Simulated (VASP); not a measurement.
# BAs (F-43m) in VASP: single point with PBE-based screened hybrid with 15 % exact exchange

Aim: the single point of BAs with PBE-based screened hybrid with 15 % exact exchange.

Everything below comes from runs of VASP 6.6.1. Logs are shortened: lines on timing, memory, paths and dates and some standing lists are left out, and cuts for length are marked.

## Step 1: The cell of the first run

Symmetry: F-43m, No. 216, cubic system. The conventional cell has a = 4.777 Å, b = 4.777 Å, c = 4.777 Å, α = 90.00°, β = 90.00°, γ = 90.00°. B (site symmetry -43m) has 4 As at 2.07 Å within 2.7 Å. Within 2.7 Å of As (site symmetry -43m) lie 4 B at 2.07 Å.

## Step 2: Single point, PBE-based screened hybrid with 15 % exact exchange

The input, POSCAR:

```
BAs
1.0
    0.0000000000      2.3885000000      2.3885000000
    2.3885000000      0.0000000000      2.3885000000
    2.3885000000      2.3885000000      0.0000000000
B As
1 1
Direct
    0.0000000000      0.0000000000      0.0000000000
    0.2500000000      0.2500000000      0.2500000000
```

The input, INCAR.step1:

```
SYSTEM = BAs
  PREC = Accurate
  ENCUT = 420
  EDIFF = 1E-5
  ISMEAR = 0
  SIGMA = 0.01
  LREAL = .False.
  LASPH = .True.
  NELM = 120
  ALGO = Normal
  ISIF = 2
  LWAVE = .True.
  LCHARG = .False.
  NBANDS = 11
  GGA = PE
  GGA_COMPAT = .False.
```

The input, INCAR.step2:

```
SYSTEM = BAs
  PREC = Accurate
  ENCUT = 420
  EDIFF = 1E-6
  ISMEAR = 0
  SIGMA = 0.01
  LREAL = .False.
  LASPH = .True.
  NELM = 120
  ALGO = Normal
  ISIF = 2
  LWAVE = .False.
  LCHARG = .False.
  GGA = PE
  LHFCALC = .True.
  AEXX = 0.15
  HFSCREEN = 0.20786987370883472
  PRECFOCK = Normal
  NBANDS = 11
  ISTART = 1
  GGA_COMPAT = .False.
```

The input, KPOINTS:

```
Automatic mesh
0
Gamma
  4 4 4
  0 0 0
```

Potentials or basis: VASP PAW PBE potentials, release 64 (B, As).

Started as:

```
> cat potpaw_PBE.64/B/POTCAR potpaw_PBE.64/As/POTCAR > POTCAR
> cp INCAR.step1 INCAR
> mpirun -np 1 vasp_std > vasp.out
> cp INCAR.step2 INCAR
> mpirun -np 1 vasp_std > vasp.out
```

OUTCAR:

```text
SYSTEM = BAs
   PREC = Accurate
   ENCUT = 420
   EDIFF = 1E-6
   ISMEAR = 0
   LREAL = .False.
   LASPH = .True.
   NELM = 120
   ISIF = 2
   GGA = PE
   LHFCALC = .True.
   AEXX = 0.15
   HFSCREEN = 0.20786987370883472
   PRECFOCK = Normal
   ISTART = 1

 ion  position               nearest neighbor table
   1  0.000  0.000  0.000-   2 2.07   2 2.07   2 2.07   2 2.07
   2  0.250  0.250  0.250-   1 2.07   1 2.07   1 2.07   1 2.07

  LATTYP: Found a face centered cubic cell.
 ALAT       =     4.7770000000

  Lattice vectors:

 A1 = (   0.0000000000,   2.3885000000,   2.3885000000)
 A2 = (   2.3885000000,   0.0000000000,   2.3885000000)
 A3 = (   2.3885000000,   2.3885000000,   0.0000000000)

Analysis of symmetry for initial positions (statically):
=====================================================================
 Subroutine PRICEL returns:
 Original cell was already a primitive cell.

 Routine SETGRP: Setting up the symmetry group for a
 face centered cubic supercell.

 Subroutine GETGRP returns: Found 24 space group operations
 (whereof 24 operations were pure point group operations)
 out of a pool of 48 trial point group operations.

The static configuration has the point symmetry T_d .

Analysis of symmetry for dynamics (positions and initial velocities):
=====================================================================
 Subroutine PRICEL returns:
 Original cell was already a primitive cell.

 Routine SETGRP: Setting up the symmetry group for a
 face centered cubic supercell.

 Subroutine GETGRP returns: Found 24 space group operations
 (whereof 24 operations were pure point group operations)
 out of a pool of 48 trial point group operations.

The dynamic configuration has the point symmetry T_d .

 Subroutine INISYM returns: Found 24 space group operations
 (whereof 24 operations are pure point group operations),
 and found     1 'primitive' translations

----------------------------------------------------------------------------------------

                                     Primitive cell

  volume of cell :      27.2525

  direct lattice vectors                    reciprocal lattice vectors
     0.000000000  2.388500000  2.388500000    -0.209336404  0.209336404  0.209336404
     2.388500000  0.000000000  2.388500000     0.209336404 -0.209336404  0.209336404
     2.388500000  2.388500000  0.000000000     0.209336404  0.209336404 -0.209336404

  length of vectors
[... 82 lines left out ...]
   IALGO  =     38    algorithm
   IMIX   =      1    mixing-type and parameters
     AMIX     =   0.40;   BMIX     =  1.00
     AMIX_MAG =   1.60;   BMIX_MAG =  1.00
  volume/ion in A,a.u.               =      13.63        91.95
  Fermi-wavevector in a.u.,A,eV,Ry     =   1.088018  2.056057 16.106360  1.183784
  Thomas-Fermi vector in A             =   2.224191
   LORBIT       =      0    0 simple, 1 ext, 2 COOP (PROOUT), +10 PAW based schemes
   GGA     = PE    functional components
   LHFCALC =     T    Hartree Fock is set to
   PRECFOCK=normal    Normal, Fast or Accurate (Low or Medium for compatibility)
   ENCUT4O =  -1.0   cutoff for four orbital integrals eV
   NKREDX  =     1    reduce k-point grid by
   NKREDY  =     1    reduce k-point grid by
   NKREDZ  =     1    reduce k-point grid by
   AEXX    =    0.1500 exact exchange contribution
   HFSCREEN=    0.2079 screening length (either q_TF or 0.3 A-1)
   HFSCREENC=   0.2079 screening length for correlation (either q_TF or 0.3 A-1)
   ENCUTFOCK=  -1.0 apply spherical cutoff to Coloumb kernel
   IVDW    =     0    specifies the selected vdW correction
   LEPSILON=     F    determine dielectric tensor
   LRPA    =     F    only Hartree local field effects (RPA)
 non-spin polarized calculation
 Gauss-broadening in eV      SIGMA  =   0.01
  energy-cutoff  :      420.00
  volume of cell :       27.25
 maximum number of plane-waves:       544
 NGX is ok and might be reduce to    24

 number of electron       7.9999999 magnetization

 Free energy of the ion-electron system (eV)
  ---------------------------------------------------
  ext. energy  EPLUGINS =         0.00000000
  ---------------------------------------------------
  free energy    TOTEN  =       -12.33372510 eV

  energy without entropy =      -12.33372510  energy(sigma->0) =      -12.33372510

 E-fermi :   5.9447     XC(G=0):  -9.4727

 val. band max:        5.9015748539   @ k =   0.0000   0.0000   0.0000
 cond. band min:       7.7272690079   @ k =   0.5000   0.5000   0.0000
 fundamental gap:      1.8256941540
 Fermi energy:         5.9447353247

 k-point     1 :       0.0000    0.0000    0.0000
  band No.  band energies     occupation
      1     -10.4248      2.00000
      2       5.9016      2.00000
      3       5.9016      2.00000
      4       5.9016      2.00000
      5       9.6831      0.00000
      6       9.6831      0.00000
      7       9.6831      0.00000
      8      11.3297      0.00000
      9      16.1227      0.00000
     10      19.5039      0.00000
     11      19.5039      0.00000
[... 85 lines left out ...]
 k-point     8 :      -0.2500    0.5000    0.2500
  band No.  band energies     occupation
      1      -5.7571      2.00000
      2      -2.7029      2.00000
      3       0.1308      2.00000
      4       0.4390      2.00000
      5      11.7062      0.00000
      6      12.5810      0.00000
      7      13.2301      0.00000
      8      13.6097      0.00000
      9      19.1017      0.00000
     10      22.3479      0.00000
     11      22.4249      0.00000

------------------------ aborting loop because EDIFF is reached ----------------------------------------

  FORCE on cell =-STRESS in cart. coord.  units (eV):
  Direction    XX          YY          ZZ          XY          YZ          ZX
  --------------------------------------------------------------------------------------
  -------------------------------------------------------------------------------------
  Total        0.2748587      0.2748587      0.2748587      0.0000000      0.0000000      0.0000000
  in kB       16.1589918     16.1589918     16.1589918      0.0000000      0.0000000      0.0000000
  external PRESSURE =      16.1589918 kB  Pullay stress =       0.0000000 kB

 VOLUME and BASIS-vectors are now :
 -----------------------------------------------------------------------------
  energy-cutoff  :      420.00
  volume of cell :       27.25
      direct lattice vectors                 reciprocal lattice vectors
     0.000000000  2.388500000  2.388500000    -0.209336404  0.209336404  0.209336404
     2.388500000  0.000000000  2.388500000     0.209336404 -0.209336404  0.209336404
     2.388500000  2.388500000  0.000000000     0.209336404  0.209336404 -0.209336404

 POSITION                                       TOTAL-FORCE (eV/Angst)
 -----------------------------------------------------------------------------------
      0.00000      0.00000      0.00000         0.000000      0.000000      0.000000
      1.19425      1.19425      1.19425        -0.000000     -0.000000     -0.000000
 -----------------------------------------------------------------------------------
    total drift:                               -0.000001      0.000000     -0.000000

  FREE ENERGIE OF THE ION-ELECTRON SYSTEM (eV)
  ---------------------------------------------------
  free  energy   TOTEN  =       -12.3337251018 eV

  energy  without entropy=      -12.3337251018  energy(sigma->0) =      -12.33372510
```

OUTCAR.step1:

```text
SYSTEM = BAs
   PREC = Accurate
   ENCUT = 420
   EDIFF = 1E-5
   ISMEAR = 0
   LREAL = .False.
   LASPH = .True.
[... 315 lines left out ...]
      0.00000      0.00000      0.00000         0.000000      0.000000     -0.000000
      1.19425      1.19425      1.19425        -0.000000     -0.000000      0.000000
 -----------------------------------------------------------------------------------
    total drift:                                0.000000      0.000000      0.000000

  FREE ENERGIE OF THE ION-ELECTRON SYSTEM (eV)
  ---------------------------------------------------
  free  energy   TOTEN  =       -11.2272096444 eV

  energy  without entropy=      -11.2272096444  energy(sigma->0) =      -11.22720964
```

OSZICAR.step1:

```text
N       E                     dE             d eps       ncg     rms          rms(c)
DAV:   1     0.110712954055E+02    0.11071E+02   -0.32661E+03   176   0.535E+02
DAV:   2    -0.111913845677E+02   -0.22263E+02   -0.21235E+02   240   0.981E+01
DAV:   3    -0.119001064899E+02   -0.70872E+00   -0.70718E+00   224   0.160E+01
DAV:   4    -0.119018802666E+02   -0.17738E-02   -0.17737E-02   193   0.970E-01
DAV:   5    -0.119018829505E+02   -0.26839E-05   -0.26838E-05   212   0.394E-02    0.500E+00
DAV:   6    -0.112971968323E+02    0.60469E+00   -0.16749E+00   185   0.522E+00    0.241E+00
DAV:   7    -0.112337900981E+02    0.63407E-01   -0.19487E-01   200   0.217E+00    0.101E+00
DAV:   8    -0.112266281782E+02    0.71619E-02   -0.23315E-02   188   0.853E-01    0.106E-01
DAV:   9    -0.112270112907E+02   -0.38311E-03   -0.87482E-04   200   0.165E-01    0.637E-02
DAV:  10    -0.112272041151E+02   -0.19282E-03   -0.23855E-04   190   0.938E-02    0.123E-02
DAV:  11    -0.112272096444E+02   -0.55292E-05   -0.53485E-06   198   0.154E-02
   1 F= -.11227210E+02 E0= -.11227210E+02  d E =-.465812E-73
```

Wall time 1.7 min (1 thread of Intel Xeon (Emerald Rapids), shared host); peak memory 0.24 GiB.

Results:

```yaml
Free_energy: -12.3337 eV
Pressure: 1.6 GPa
Band_gap_on_the_k_mesh: 1.83 eV (least direct gap 3.78 eV)
```

Caveat: the k points lie up to 0.57 Å⁻¹ apart; the PAW data sets were made with another functional, which shifts forces and pressure a little.
